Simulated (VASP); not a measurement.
CmAs, 4 atoms in the cell. It takes space group Pm-3m (No. 221, cubic). Conventional cell: a = 3.648 Å, b = 3.648 Å, c = 3.648 Å, α = 90.00°, β = 90.00°, γ = 90.00°. Within 4.2 Å of Cm (site symmetry m-3m) lie 8 As at 3.16 Å and 6 Cm at 3.65 Å. Within 4.2 Å of As (site symmetry m-3m) lie 8 Cm at 3.16 Å and 6 As at 3.65 Å. 

```yaml
Program: VASP 6.6.1
Task: single point
Functional: PBE
Potentials_or_basis: VASP PAW PBE potentials, release 64 (Cm, As)
Cutoff: 520 eV
k_mesh: 8 × 8 × 4
Occupations: gaussian, width 0.05 eV
Spin: collinear spin
Starting_moments: "[7.0, -7.0, 0.0, 0.0] μB"
Hubbard_terms: Cm f U = 4.0 eV
Dipole_correction: no
Further_INCAR_settings: ALGO = Normal; EDIFF = 1e-07; NBANDS = 35
```

Potentials or basis: VASP PAW PBE potentials, release 64 (Cm, As).

The run is started by

```bash
$ cat potpaw_PBE.64/Cm/POTCAR potpaw_PBE.64/As/POTCAR > POTCAR
$ mpirun -np 1 vasp_std > vasp.out
```

Hardware: 1 thread of AMD EPYC 7R43 64-Core Processor (Zen 3) (shared host).

Problem. Estimate the wall time of this run.

Solution. It took 14 min on 1 thread of AMD EPYC 7R43 64-Core Processor (Zen 3) (shared host), peak memory 0.35 GiB. Counts: scf iterations 30, k points 45.
